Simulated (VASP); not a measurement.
# GaAs (F-43m) in VASP: single point with r2SCAN

Aim: the single point of GaAs with r2SCAN.

Program: VASP 6.6.1. These are calculated values, not measurements. Logs are shortened: lines on timing, memory, paths and dates and some standing lists are left out, and cuts for length are marked.

### Step 1. The cell of the first run

It takes space group F-43m (No. 216, cubic). The conventional cell has a = 5.665 Å, b = 5.665 Å, c = 5.665 Å, α = 90.00°, β = 90.00°, γ = 90.00°. Within 3.2 Å of Ga (site symmetry -43m) lie 4 As at 2.45 Å. Within 3.2 Å of As (site symmetry -43m) lie 4 Ga at 2.45 Å.

### Step 2. Single point, r2SCAN

POSCAR reads:

```
GaAs
1.0
    0.0000000000      2.8326377874      2.8326377874
    2.8326377874      0.0000000000      2.8326377874
    2.8326377874      2.8326377874      0.0000000000
Ga As
1 1
Direct
    0.0000000000      0.0000000000      0.0000000000
    0.2500000000      0.2500000000      0.2500000000
```

INCAR.step1 reads:

```
SYSTEM = GaAs
PREC = Accurate
ENCUT = 550
ISMEAR = 0
SIGMA = 0.02
LREAL = .False.
LASPH = .True.
NELM = 120
NBANDS = 16
GGA = PE
ALGO = Normal
EDIFF = 1E-5
LWAVE = .True.
LCHARG = .False.
GGA_COMPAT = .False.
```

INCAR.step2 reads:

```
SYSTEM = GaAs
PREC = Accurate
ENCUT = 550
EDIFF = 1E-6
ISMEAR = 0
SIGMA = 0.02
LREAL = .False.
LASPH = .True.
NELM = 120
ALGO = Normal
ISIF = 2
LWAVE = .False.
LCHARG = .True.
METAGGA = R2SCAN
LMIXTAU = .True.
LELF = .True.
LVHAR = .True.
NBANDS = 16
ISTART = 1
GGA_COMPAT = .False.
```

KPOINTS reads:

```
Automatic mesh
0
Gamma
  8 8 8
  0 0 0
```

Potentials or basis: VASP PAW PBE potentials, release 64 (Ga_d, As).

Command:

```console
$ cat potpaw_PBE.64/Ga_d/POTCAR potpaw_PBE.64/As/POTCAR > POTCAR
$ cp INCAR.step1 INCAR
$ mpirun -np 1 vasp_std > vasp.out
$ cp INCAR.step2 INCAR
$ mpirun -np 1 vasp_std > vasp.out
```

OUTCAR:

```text
SYSTEM = GaAs
   PREC = Accurate
   ENCUT = 550
   EDIFF = 1E-6
   ISMEAR = 0
   LREAL = .False.
   LASPH = .True.
   NELM = 120
   ISIF = 2
   METAGGA = R2SCAN
   ISTART = 1

 ion  position               nearest neighbor table
   1  0.000  0.000  0.000-   2 2.45   2 2.45   2 2.45   2 2.45
   2  0.250  0.250  0.250-   1 2.45   1 2.45   1 2.45   1 2.45

  LATTYP: Found a face centered cubic cell.
 ALAT       =     5.6652755748

  Lattice vectors:

 A1 = (   0.0000000000,   2.8326377874,   2.8326377874)
 A2 = (   2.8326377874,   0.0000000000,   2.8326377874)
 A3 = (   2.8326377874,   2.8326377874,   0.0000000000)

Analysis of symmetry for initial positions (statically):
=====================================================================
 Subroutine PRICEL returns:
 Original cell was already a primitive cell.

 Routine SETGRP: Setting up the symmetry group for a
 face centered cubic supercell.

 Subroutine GETGRP returns: Found 24 space group operations
 (whereof 24 operations were pure point group operations)
 out of a pool of 48 trial point group operations.

The static configuration has the point symmetry T_d .

Analysis of symmetry for dynamics (positions and initial velocities):
=====================================================================
 Subroutine PRICEL returns:
 Original cell was already a primitive cell.

 Routine SETGRP: Setting up the symmetry group for a
 face centered cubic supercell.

 Subroutine GETGRP returns: Found 24 space group operations
 (whereof 24 operations were pure point group operations)
 out of a pool of 48 trial point group operations.

The dynamic configuration has the point symmetry T_d .

 Subroutine INISYM returns: Found 24 space group operations
 (whereof 24 operations are pure point group operations),
 and found     1 'primitive' translations

----------------------------------------------------------------------------------------

                                     Primitive cell

  volume of cell :      45.4572

  direct lattice vectors                    reciprocal lattice vectors
     0.000000000  2.832637787  2.832637787    -0.176513920  0.176513920  0.176513920
     2.832637787  0.000000000  2.832637787     0.176513920 -0.176513920  0.176513920
     2.832637787  2.832637787  0.000000000     0.176513920  0.176513920 -0.176513920

  length of vectors
     4.005954776  4.005954776  4.005954776     0.305731078  0.305731078  0.305731078

  position of ions in fractional coordinates (direct lattice)
     0.000000000  0.000000000  0.000000000
     0.250000000  0.250000000  0.250000000

  ion indices of the primitive-cell ions
   primitive index   ion index
                 1           1
                 2           2

----------------------------------------------------------------------------------------

 KPOINTS: Automatic mesh

Automatic generation of k-mesh.
 Grid dimensions read from file:
 generate k-points for:    8    8    8

 Generating k-lattice:

  Cartesian coordinates                     Fractional coordinates (reciprocal lattice)
    -0.022064240  0.022064240  0.022064240     0.125000000  0.000000000  0.000000000
     0.022064240 -0.022064240  0.022064240     0.000000000  0.125000000  0.000000000
     0.022064240  0.022064240 -0.022064240     0.000000000  0.000000000  0.125000000

  Length of vectors
     0.038216385  0.038216385  0.038216385

  Shift w.r.t. Gamma in fractional coordinates (k-lattice)
     0.000000000  0.000000000  0.000000000

 Subroutine IBZKPT returns following result:
 ===========================================

 Found     29 irreducible k-points:

 Following reciprocal coordinates:
            Coordinates               Weight
  0.000000  0.000000  0.000000      1.000000
  0.125000  0.000000  0.000000      8.000000
  0.250000  0.000000  0.000000      8.000000
  0.375000  0.000000  0.000000      8.000000
  0.500000  0.000000  0.000000      4.000000
  0.125000  0.125000  0.000000      6.000000
[... 16 lines left out ...]
  0.500000  0.250000  0.125000     48.000000
 -0.375000  0.250000  0.125000     24.000000
 [... further k-points ...]
   k-points           NKPTS =     29   k-points in BZ     NKDIM =     29   number of bands    NBANDS=     16
   number of dos      NEDOS =    301   number of ions     NIONS =      2
   total plane-waves  NPLWV =  32768
   dimension x,y,z NGX =    32 NGY =   32 NGZ =   32
   dimension x,y,z NGXF=    64 NGYF=   64 NGZF=   64
   ions per type =               1   1
   NGX,Y,Z   is equivalent  to a cutoff of  13.28, 13.28, 13.28 a.u.
   NGXF,Y,Z  is equivalent  to a cutoff of  26.56, 26.56, 26.56 a.u.
 SYSTEM =  GaAs
   PREC   = accura    normal or accurate (medium, high low for compatibility)
   ISTART =      1    job   : 0-new  1-cont  2-samecut
   ICHARG =      0    charge: 1-file 2-atom 10-const
   ISPIN  =      1    spin polarized calculation?
   LNONCOLLINEAR =      F non collinear calculations
   LSORBIT =      F    spin-orbit coupling
   LASPH  =      T    aspherical Exc in radial PAW
   ENCUT  =  550.0 eV  40.42 Ry    6.36 a.u.   7.66  7.66  7.66*2*pi/ulx,y,z
   NELM   =    120;   NELMIN=  2; NELMDL=  0     # of ELM steps
   EDIFF  = 0.1E-05   stopping-criterion for ELM
   LREAL  =      F    real-space projection
   EDIFFG = 0.1E-04   stopping-criterion for IOM
   NSW    =      0    number of steps for IOM
   IBRION =     -1    ionic relax: 0-MD 1-quasi-New 2-CG
   NFREE  =      0    steps in history (QN), initial steepest desc. (CG)
   ISIF   =      2    stress and relaxation
   ISYM   =      2    0-nonsym 1-usesym 2-fastsym
   POTIM  = 0.5000    time-step for ionic-motion
   TEBEG  =    0.0;   TEEND  =   0.0 temperature during run
   PSTRESS=    0.0 pullay stress
   NELECT =      18.0000    total number of electrons
   NUPDOWN=      -1.0000    fix difference up-down
   EMIN   =  10.00;   EMAX   =-10.00  energy-range for DOS
   EFERMI =   0.00;   METHOD = LEGACY
   ISMEAR =     0;   SIGMA  =   0.02  broadening in eV -4-tet -1-fermi 0-gaus
   EFERMI_NEDOS =   21; number of points for ismear=-14 and -15
   IALGO  =     38    algorithm
   IMIX   =      4    mixing-type and parameters
     AMIX     =   0.40;   BMIX     =  1.00
     AMIX_MAG =   1.60;   BMIX_MAG =  1.00
  volume/ion in A,a.u.               =      22.73       153.38
  Fermi-wavevector in a.u.,A,eV,Ry     =   1.202167  2.271765 19.663198  1.445204
  Thomas-Fermi vector in A             =   2.337955
   LORBIT       =      0    0 simple, 1 ext, 2 COOP (PROOUT), +10 PAW based schemes
   METAGGA = R2SCAN    functional components
   LHFCALC =     F    Hartree Fock is set to
   AEXX    =    0.0000 exact exchange contribution
   IVDW    =     0    specifies the selected vdW correction
   LEPSILON=     F    determine dielectric tensor
   LRPA    =     F    only Hartree local field effects (RPA)
 non-spin polarized calculation
 Gauss-broadening in eV      SIGMA  =   0.02
  energy-cutoff  :      550.00
  volume of cell :       45.46
 maximum number of plane-waves:      1363
   NGX = 15   NGY = 15   NGZ = 15

 number of electron      18.0000010 magnetization

 Free energy of the ion-electron system (eV)
  ---------------------------------------------------
  ext. energy  EPLUGINS =         0.00000000
  ---------------------------------------------------
  free energy    TOTEN  =       -27.05317411 eV

  energy without entropy =      -27.05317411  energy(sigma->0) =      -27.05317411

 E-fermi :   3.7228     XC(G=0): -10.2258

 val. band max:        3.6216133377   @ k =   0.0000   0.0000   0.0000
 cond. band min:       4.5685313824   @ k =   0.0000   0.0000   0.0000
 fundamental gap:      0.9469180447
 Fermi energy:         3.7227792688

 k-point     1 :       0.0000    0.0000    0.0000
  band No.  band energies     occupation
      1     -11.6042      2.00000
      2     -11.6042      2.00000
      3     -11.6042      2.00000
      4     -11.5160      2.00000
      5     -11.5160      2.00000
      6      -9.5434      2.00000
[... 8 lines left out ...]
     15      14.2380      0.00000
     16      14.2380      0.00000

 k-point     2 :       0.1250    0.0000    0.0000
  band No.  band energies     occupation
      1     -11.6191      2.00000
      2     -11.6004      2.00000
      3     -11.6004      2.00000
      4     -11.5162      2.00000
      5     -11.5162      2.00000
      6      -9.3526      2.00000
[... 8 lines left out ...]
     15      13.4040      0.00000
     16      13.4040      0.00000

 k-point     3 :       0.2500    0.0000    0.0000
  band No.  band energies     occupation
      1     -11.6513      2.00000
      2     -11.5922      2.00000
      3     -11.5922      2.00000
      4     -11.5157      2.00000
      5     -11.5156      2.00000
      6      -8.8215      2.00000
[... 8 lines left out ...]
     15      13.1669      0.00000
     16      13.2099      0.00000

 k-point     4 :       0.3750    0.0000    0.0000
  band No.  band energies     occupation
      1     -11.6795      2.00000
      2     -11.5855      2.00000
      3     -11.5855      2.00000
      4     -11.5136      2.00000
      5     -11.5136      2.00000
      6      -8.1132      2.00000
[... 8 lines left out ...]
     15      14.3858      0.00000
     16      14.3858      0.00000
[... 324 lines left out ...]
 k-point    22 :       0.3750    0.2500    0.1250
  band No.  band energies     occupation
      1     -11.6753      2.00000
      2     -11.5825      2.00000
      3     -11.5795      2.00000
      4     -11.5241      2.00000
      5     -11.5106      2.00000
      6      -8.3749      2.00000
[... 8 lines left out ...]
     15      15.1788      0.00000
     16      15.7142      0.00000

 k-point    23 :       0.5000    0.2500    0.1250
  band No.  band energies     occupation
      1     -11.6930      2.00000
      2     -11.5781      2.00000
      3     -11.5724      2.00000
      4     -11.5229      2.00000
      5     -11.5110      2.00000
      6      -7.7203      2.00000
[... 8 lines left out ...]
     15      15.0905      0.00000
     16      16.5909      0.00000

 k-point    24 :      -0.3750    0.2500    0.1250
  band No.  band energies     occupation
      1     -11.6997      2.00000
      2     -11.5771      2.00000
      3     -11.5698      2.00000
      4     -11.5205      2.00000
      5     -11.5123      2.00000
      6      -7.3562      2.00000
[... 8 lines left out ...]
     15      15.9019      0.00000
     16      16.4724      0.00000

 [... further k-points ...]

------------------------ aborting loop because EDIFF is reached ----------------------------------------

  FORCE on cell =-STRESS in cart. coord.  units (eV):
  Direction    XX          YY          ZZ          XY          YZ          ZX
  --------------------------------------------------------------------------------------
  -------------------------------------------------------------------------------------
  Total        0.0447449      0.0447449      0.0447449      0.0000000     -0.0000000     -0.0000000
  in kB        1.5770710      1.5770710      1.5770710      0.0000000     -0.0000000     -0.0000000
  external PRESSURE =       1.5770710 kB  Pullay stress =       0.0000000 kB

 VOLUME and BASIS-vectors are now :
 -----------------------------------------------------------------------------
  energy-cutoff  :      550.00
  volume of cell :       45.46
      direct lattice vectors                 reciprocal lattice vectors
     0.000000000  2.832637787  2.832637787    -0.176513920  0.176513920  0.176513920
     2.832637787  0.000000000  2.832637787     0.176513920 -0.176513920  0.176513920
     2.832637787  2.832637787  0.000000000     0.176513920  0.176513920 -0.176513920

 POSITION                                       TOTAL-FORCE (eV/Angst)
 -----------------------------------------------------------------------------------
      0.00000      0.00000      0.00000         0.000000     -0.000000      0.000000
      1.41632      1.41632      1.41632        -0.000000      0.000000     -0.000000
 -----------------------------------------------------------------------------------
    total drift:                               -0.000000     -0.000000     -0.000000

  FREE ENERGIE OF THE ION-ELECTRON SYSTEM (eV)
  ---------------------------------------------------
  free  energy   TOTEN  =       -27.0531741122 eV

  energy  without entropy=      -27.0531741122  energy(sigma->0) =      -27.05317411
```

Wall time 69 s (1 thread of Intel Xeon 8481C, shared host); peak memory 0.19 GiB.

What came out:

* Free energy: -27.0532 eV
* Pressure: 0.2 GPa
* Band gap on the k mesh: 0.95 eV

Caveat: the PAW data sets were made with another functional, which shifts forces and pressure a little. A k mesh can miss the band edges.
